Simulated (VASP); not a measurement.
Write the native input for VASP 6.6.1 that does the following.

| Quantity | Value |
| --- | --- |
| Task | single point |
| Functional | PBE |
| Dispersion | D3(BJ) |
| Potentials or basis | VASP PAW PBE potentials, release 64 (Ga_d, P) |
| Cutoff | 500 eV |
| k mesh | 6 × 6 × 6 |
| Occupations | gaussian, width 0.1 eV |
| Spin | no spin polarisation |
| Dipole correction | no |
| Further INCAR settings | ALGO = Normal; EDIFF = 1e-06; NBANDS = 16 |

The structure of GaP lies in POSCAR:

```
GaP
1.0
    0.0000000000      2.7252500000      2.7252500000
    2.7252500000      0.0000000000      2.7252500000
    2.7252500000      2.7252500000      0.0000000000
Ga P
1 1
Direct
    0.0000000000      0.0000000000      0.0000000000
    0.7500000000      0.7500000000      0.7500000000
```

The input as run:

INCAR

```
SYSTEM = GaP
PREC = Accurate ; ENCUT = 500
EDIFF = 1E-6 ; ISMEAR = 0
SIGMA = 0.1 ; LREAL = .False.
LASPH = .True. ; NELM = 120
ALGO = Normal ; ISIF = 2
LWAVE = .False. ; LCHARG = .False.
GGA = PE ; IVDW = 12
NBANDS = 16 ; GGA_COMPAT = .False.
```

KPOINTS

```
regular mesh
0
Gamma
  6 6 6
  0 0 0
```

Potentials or basis: VASP PAW PBE potentials, release 64 (Ga_d, P).

Run with:

```bash
$ cat potpaw_PBE.64/Ga_d/POTCAR potpaw_PBE.64/P/POTCAR > POTCAR
$ mpirun -np 1 vasp_std > vasp.out
```

Results of the run:

```json
{
 "Pressure": "-0.3 GPa",
 "Band gap on the k mesh": "1.65 eV (least direct gap 1.82 eV)",
 "Dispersion energy per atom": "-0.316 eV"
}
```

Run time: 12 s on 1 thread of Intel Xeon 8481C (shared host), peak memory 0.16 GiB.
